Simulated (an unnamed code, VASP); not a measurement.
## TlBr in VASP and in the unnamed code

```xyz
2
Lattice="3.9800 0.0000 0.0000 0.0000 3.9800 0.0000 0.0000 0.0000 3.9800" Properties=species:S:1:pos:R:3 pbc="T T T"
Tl    0.0000    0.0000    0.0000
Br    1.9900    1.9900    1.9900
```

Alike in both runs: task relaxation of cell and atoms; functional PBEsol; dispersion D4; k mesh 7 × 7 × 7; occupations fermi-dirac, width 0.05 eV; no spin polarisation.

|  | VASP | unnamed code |
| --- | --- | --- |
| version | VASP 6.6.1 | unnamed code |
| potentials or method | VASP PAW PBE potentials, release 64 (Tl_d, Br), cutoff 500 eV | all-electron LAPW, scalar-relativistic |

```csv
,VASP,unnamed code,unnamed code less VASP
relaxed volume (Å³/atom),31.46,31.46,+0.003
relaxed cell length with the largest relative difference (Å),3.977,3.978,+0.0001
```

VASP's potentials were made for PBE, not for PBEsol. The unnamed code ran all-electron here, and VASP with PAW potentials.

Neither program's run includes spin-orbit coupling.

Cost of the runs:

- unnamed code: 11 s of wall time on 1 thread of an Intel Xeon Platinum 8488C (Sapphire Rapids), started by `dft run input.yaml --threads 1 --pin off --max-ram 3072MiB --backend cpu --events-out ev --progress --plain --runs-dir out`.

Each time is that of a single run on a host shared with other jobs, which can slow it. The unnamed code's time covers its whole relaxation, of 4 steps. The unnamed code was a development build.
